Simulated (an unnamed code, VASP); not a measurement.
# Zn in VASP and in the unnamed code

```
Zn
1.0
     2.64823    0.00000    0.00000
     0.00000    2.64823    0.00000
     0.00000    0.00000    2.64823
Zn
1
Cartesian
  0.0000 0.0000 0.0000
```

Alike in both runs: task single point; functional r2SCAN; k mesh 14 × 14 × 14; occupations fermi-dirac, width 0.1 eV; no spin polarisation.

|  | VASP | unnamed code |
| --- | --- | --- |
| version | VASP 6.6.1 | unnamed code |
| potentials or method | VASP PAW PBE potentials, release 64 (Zn) | plane waves (500 eV) with PAW, scalar-relativistic |
| plane-wave cutoff (eV) | 550 | 500 |
| valence electrons in the cell | 12 | 12 |

```tsv
	VASP	unnamed code	unnamed code less VASP
pressure (GPa)	-3.4	-3.6	-0.20
```

VASP's potentials were made for PBE, not for r2SCAN.

Time and hardware:

- unnamed code: 5.9 s of wall time on 1 thread of an Intel Xeon Platinum 8259CL (Skylake/Cascade Lake), started by `dft run input.yaml --threads 1 --pin off --max-ram 3584MiB --backend cpu --events-out ev --progress --plain --runs-dir out`.

Each run was timed once on a shared host, so it is rough. A run may also have computed things that aren't shown. The unnamed code was a development build.
